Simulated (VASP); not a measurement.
A run of VASP 6.6.1 is set up as follows.

The input POSCAR:

```
PbO2
1.0
    3.2266568049      0.0000000000      0.0000000000
   -1.6133284024      2.7943667623      0.0000000000
    0.0000000000      0.0000000000     29.1605373616
Pb O
1 2
Direct
    0.3333333333      0.6666666667      0.3086362877
    0.6666666667      0.3333333333      0.3521443998
    0.6666666667      0.3333333333      0.2651281757
```

INCAR.step1

```
SYSTEM = PbO2
ALGO     = Normal         ! electronic algorithm
DIPOL    = 0.5 0.5 0.309
EDIFF    = 1E-4           ! SCF threshold, eV
ENCUT    = 520            ! plane-wave cutoff, eV
GGA      = PE             ! functional
IDIPOL   = 3            
ISMEAR   = -1             ! smearing method
LASPH    = .True.         ! aspherical terms in the spheres
LCHARG   = .False.        ! write CHGCAR
LDIPOL   = .True.       
LREAL    = .False.        ! projectors in reciprocal space
LWAVE    = .True.         ! write WAVECAR
NBANDS   = 20             ! bands
NELM     = 60             ! most SCF steps
PREC     = Accurate       ! precision mode
SIGMA    = 0.02           ! smearing width, eV
```

The input INCAR.step2:

```
SYSTEM = PbO2
ALGO     = Normal         ! electronic algorithm
DIPOL    = 0.5 0.5 0.309
EDIFF    = 1E-6           ! SCF threshold, eV
ENCUT    = 520            ! plane-wave cutoff, eV
IDIPOL   = 3            
ISIF     = 2              ! what is computed and relaxed
ISMEAR   = -1             ! smearing method
ISTART   = 1            
LASPH    = .True.         ! aspherical terms in the spheres
LCHARG   = .True.         ! write CHGCAR
LDIPOL   = .True.       
LELF     = .True.         ! ELF
LMIXTAU  = .True.       
LREAL    = .False.        ! projectors in reciprocal space
LVACPOTAV= .True.       
LVHAR    = .True.       
LWAVE    = .False.        ! write WAVECAR
METAGGA  = R2SCAN         ! meta-GGA
NBANDS   = 20             ! bands
NELM     = 60             ! most SCF steps
PREC     = Accurate       ! precision mode
SIGMA    = 0.02           ! smearing width, eV
```

KPOINTS

```
k-points
0
Gamma
  12 12 1
  0 0 0
```

Potentials or basis: VASP PAW PBE potentials, release 64 (Pb_d, O).

The run is started by

```console
$ cat potpaw_PBE.64/Pb_d/POTCAR potpaw_PBE.64/O/POTCAR > POTCAR
$ cp INCAR.step1 INCAR
$ mpirun -np 1 vasp_std > vasp.out
$ cp INCAR.step2 INCAR
$ mpirun -np 1 vasp_std > vasp.out
```

(1) Predict the largest force.

(2) Predict the ionisation potential of the upper face.

(3) Predict the band gap on the k mesh.

## Answers

(1) 0.094 eV/Å.

(2) 8.75 eV.

(3) 0.22 eV, indirect (least direct gap 0.86 eV).

Caveat: the PAW data sets were made with another functional, which shifts forces and pressure a little; spin-orbit coupling is left out, which moves the levels of the heavy elements.

Timing: the r2SCAN single point behind this (3 atoms in its input) took 4.9 min of wall time on one MPI rank of Intel Xeon Platinum 8559C (Emerald Rapids). The host was shared with other jobs, which can slow a run.
